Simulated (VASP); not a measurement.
## Ag: single point with PBE

The system is Ag.

```xyz
4
Lattice="4.1598 0.0000 0.0000 0.0000 4.1598 0.0000 0.0000 0.0000 4.1598" Properties=species:S:1:pos:R:3 pbc="T T T"
Ag    0.0000    0.0000    0.0000
Ag    0.0000    2.0799    2.0799
Ag    2.0799    0.0000    2.0799
Ag    2.0799    2.0799    0.0000
```

```
Program                : VASP 6.6.1
Task                   : single point
Functional             : PBE
Potentials or basis    : VASP PAW PBE potentials, release 64 (Ag)
Cutoff                 : 500 eV
k mesh                 : 5 × 5 × 5
Occupations            : methfessel-paxton, width 0.05 eV
Spin                   : no spin polarisation
Dipole correction      : no
Further INCAR settings : ALGO = Normal; EDIFF = 1e-06; NBANDS = 30
```

- Pressure: 0.0 GPa
- Band gap on the k mesh: zero (bands 22 and 23 overlap by 2.10 eV)

Levels at points of the mesh, in eV from the Fermi level:
```tsv
k point	band 20	band 21	band 22	band 23	band 24	band 25
(0.00, 0.00, 0.00)	-2.49	-2.49	1.91	1.91	1.91	6.60
```

Run time: 12 s on 1 thread of Intel Xeon 8481C, with other jobs on the host, peak memory 0.17 GiB.
